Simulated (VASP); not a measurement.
The system is HoS4.

```
Ho S
1.0
     5.08047    0.00000    0.00000
     0.00000    5.08047    0.00000
     0.00000    0.00000    5.08047
Ho S
1 4
Direct
  0.00000 0.00000 0.00000
  0.50000 0.50000 0.50000
  0.50000 0.00000 0.00000
  0.00000 0.50000 0.00000
  0.00000 0.00000 0.50000
```

The cell was generated, and may not be a known phase.

* Program: VASP 6.6.1
* Task: relaxation of cell and atoms
* Functional: PBE
* Potentials or basis: VASP PAW PBE potentials, release 64 (Ho_3, S), 4f in core
* Cutoff: 500 eV
* k mesh: 4 × 4 × 4
* Occupations: gaussian, width 0.1 eV
* Spin: no spin polarisation

At the start: pressure 3.5 GPa; volume 26.23 Å³/atom.

**Question.** How do energy, volume and symmetry change on relaxing?

**Answer.** Over 3 steps the energy falls by 19.4 meV/atom and the volume is 28.11 Å³/atom (+7.2 %); space group Pm-3m (No. 221, to 0.1 Å) before and after.

The path:
```csv
step,energy change (eV),largest force (eV/Å),pressure (GPa),volume (Å³)
1,0.0000,0.0000,3.50,131.13
2,-0.0942,0.0000,-0.53,142.31
3,-0.0971,0.0000,0.01,140.54
```

Final structure:
```cif
data_structure
_symmetry_space_group_name_H-M 'P 1'
_symmetry_Int_Tables_number 1
_cell_length_a 5.1991
_cell_length_b 5.1991
_cell_length_c 5.1991
_cell_angle_alpha 90.000
_cell_angle_beta 90.000
_cell_angle_gamma 90.000
_cell_volume 140.54
loop_
_atom_site_label
_atom_site_type_symbol
_atom_site_fract_x
_atom_site_fract_y
_atom_site_fract_z
_atom_site_occupancy
Ho1 Ho 0.00000 0.00000 0.00000 1
S1 S 0.50000 0.50000 0.50000 1
S2 S 0.50000 0.00000 0.00000 1
S3 S 0.00000 0.50000 0.00000 1
S4 S 0.00000 0.00000 0.50000 1
```

Caveat: the run has no spin polarisation.

Timing: the PBE cell relaxation behind this (5 atoms in its input) took 60 s (wall time) on one MPI rank of AMD EPYC 9R45 (Zen 5). The command was `mpirun -np 1 vasp_std > vasp.out`. The host was shared with other jobs.
